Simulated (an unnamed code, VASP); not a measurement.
**SiN: VASP beside the unnamed code**

```xyz
8
Lattice="5.8216 0.0000 0.0000 0.0000 3.9804 0.0000 0.0000 0.0000 4.0061" Properties=species:S:1:pos:R:3 pbc="T T T"
Si    1.4554    1.3487    1.0015
Si    1.4554    2.6317    3.0046
Si    4.3662    2.6317    3.0046
Si    4.3662    1.3487    1.0015
N     0.0000    0.3801    0.6330
N     2.9108    3.6003    2.6361
N     2.9108    0.3801    1.3701
N     0.0000    3.6003    3.3731
```

Alike in both runs: functional PBE; k mesh 6 × 8 × 8; occupations gaussian, width 0.02 eV; no spin polarisation.

The unnamed code relaxed the structure, and its values are those at the end. VASP's run is a single point on that final structure, the one shown.

|  | VASP | unnamed code |
| --- | --- | --- |
| version | VASP 6.6.1 | unnamed code |
| potentials or method | VASP PAW PBE potentials, release 64 (Si, N) | scalar-relativistic, plane waves, PAW |
| plane-wave cutoff (eV) | 520 | 420 |
| valence electrons in the cell | 36 | 36 |

```csv
,VASP,unnamed code,unnamed code less VASP
gap on the k mesh at the Fermi level (eV),0.83,0.84,+0.007
least direct gap on the mesh (eV),1.40,1.40,+0.004
pressure (GPa),-0.2,0.0,+0.18
rms of the force components (eV/Å),0.019,0.002,-0.0168
```

With one functional, cell and mesh, what is left measures potentials, basis and numerics.

Time and hardware:

|  | VASP | unnamed code |
| --- | --- | --- |
| wall time | not given | 28 s |
| run on | 1 core | 1 thread |
| processor | AMD EPYC 7R13 (Zen 3) | AMD EPYC 9R14 (Zen 4) |
| launch command | `mpirun -np 1 vasp_std > vasp.out` | `dft run input.yaml --threads 1 --pin off --max-ram 2560MiB --backend cpu --events-out ev --progress --plain --runs-dir out` |

Each run was timed once on a host shared with other jobs, which can slow it. The unnamed code's time covers its whole relaxation, of 4 steps. The unnamed code was a development build. These times show the scale of the cost.
